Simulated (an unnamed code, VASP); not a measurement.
## ZnF2: VASP beside the unnamed code

```xyz
6
Lattice="4.8003 0.0000 0.0000 0.0000 4.8003 0.0000 0.0000 0.0000 3.1752" Properties=species:S:1:pos:R:3 pbc="T T T"
Zn    0.0000    0.0000    0.0000
Zn    2.4001    2.4001    1.5876
F     1.4611    1.4611    0.0000
F     0.9391    3.8612    1.5876
F     3.3392    3.3392    0.0000
F     3.8612    0.9391    1.5876
```

Alike in both runs: functional PBE; k mesh 6 × 6 × 8; occupations gaussian, width 0.02 eV; no spin polarisation.

The unnamed code relaxed the structure, and its values are those at the end. VASP's run is a single point on that final structure, the one shown.

|  | VASP | unnamed code |
| --- | --- | --- |
| version | VASP 6.6.1 | unnamed code |
| potentials or method | VASP PAW PBE potentials, release 64 (Zn, F) | scalar-relativistic, plane waves, PAW |
| plane-wave cutoff (eV) | 600 | 420 |
| valence electrons in the cell | 52 | 52 |

|  | VASP | unnamed code | unnamed code less VASP |
| --- | --- | --- | --- |
| gap on the k mesh at the Fermi level (eV) | 3.46 | 3.52 | +0.065 |
| least direct gap on the mesh (eV) | 3.46 | 3.53 | +0.070 |
| pressure (GPa) | 0.3 | 0.0 | -0.30 |
| rms of the force components (eV/Å) | 0.006 | 0.000 | -0.0060 |

Time and hardware:

- unnamed code: 25 s of wall time on 4 threads of an Intel Xeon Platinum 8259CL (Skylake/Cascade Lake), started by `dft run input.yaml --threads 4 --pin off --max-ram 9216MiB --backend cpu --events-out ev --progress --plain --runs-dir out`.

Each run was timed once on a host shared with other jobs, which can slow it. The unnamed code's time covers its whole relaxation, of 9 steps. The unnamed code was a development build.
